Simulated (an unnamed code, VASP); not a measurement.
## H in VASP and in the unnamed code

File INCAR:

```
PREC     = Accurate       # precision mode
ENCUT    = 520            # plane-wave cutoff, eV
EDIFF    = 1E-7           # SCF threshold, eV
ISMEAR   = -1             # smearing method
SIGMA    = 0.05           # smearing width, eV
LREAL    = False          # projectors in reciprocal space
LASPH    = True           # aspherical terms in the spheres
NELM     = 80             # most SCF steps
ALGO     = Normal         # electronic algorithm
ISIF     = 2              # what is computed and relaxed
LWAVE    = False          # write WAVECAR
LCHARG   = False          # write CHGCAR
GGA      = PE             # functional
NBANDS   = 8              # bands
```

Contents of KPOINTS:

```
Automatic mesh
0
Gamma
  11 11 11
```

POSCAR

```
H
1.0
   -1.6801815476      1.6801815476      2.0446583120
    1.6801815476     -1.6801815476      2.0446583120
    1.6801815476      1.6801815476     -2.0446583120
H
2
Direct
    0.0901377100      0.0901377100      0.0000000000
    0.9098622900      0.9098622900      0.0000000000
```

Contents of input.yaml:

```yaml
crystal:
  lattice:
    - [-1.6801815476, 1.6801815476, 2.044658312]
    - [1.6801815476, -1.6801815476, 2.044658312]
    - [1.6801815476, 1.6801815476, -2.044658312]
  atoms:
    - { symbol: H, position: [0.09013771, 0.09013771, 0.0] }
    - { symbol: H, position: [0.90986229, 0.90986229, 0.0] }
kpoints:
  mp_grid: { grid: [11, 11, 11] }
scf:
  occupations: { method: fermi_dirac, width: 0.05 }
hamiltonian:
  xc: pbe
  pseudopotentials: { kind: all_electron, lapw: { basis_error: 0.0005 } }
output:
  forces: true
  stress: true
  eigenvalues: true
```

Change from the starting cell: volume scaled by 0.98.

Alike in both runs: task single point; functional PBE; k mesh 11 × 11 × 11; occupations fermi-dirac, width 0.05 eV; no spin polarisation.

|  | VASP | unnamed code |
| --- | --- | --- |
| version | VASP 6.6.1 | unnamed code |
| potentials or method | VASP PAW PBE potentials, release 64 (H), cutoff 520 eV | all-electron LAPW, scalar-relativistic |

|  | VASP | unnamed code | unnamed code less VASP |
| --- | --- | --- | --- |
| gap on the k mesh at the Fermi level (eV) | 9.07 | 9.07 | +0.001 |
| least direct gap on the mesh (eV) | 9.88 | 9.88 | +0.001 |
| pressure (GPa) | 1.0 | 1.2 | +0.21 |
| traceless stress, the component that is largest in VASP (GPa) | 1.51 | 1.57 | +0.059 |
| rms of the force components (eV/Å) | 0.256 | 0.258 | +0.0019 |

Atom by atom the forces differ by 0.002 eV/Å (rms over components). The unnamed code ran all-electron here, and VASP with PAW potentials.

Cost of the runs:

|  | VASP | unnamed code |
| --- | --- | --- |
| wall time | not given | 5.8 s |
| run on | 1 core | 1 thread |
| processor | Intel Xeon 6975P-C (Granite Rapids) | Intel Xeon 6975P-C (Granite Rapids) |
| launch command | `mpirun -np 1 vasp_std > vasp.out` | `dft run input.yaml --threads 1 --pin off --max-ram 3072MiB --backend cpu --events-out ev --progress --plain --runs-dir out` |

Each run was timed once on a host shared with other jobs, which can slow it. A time includes anything else that the run computed. The unnamed code was a development build.
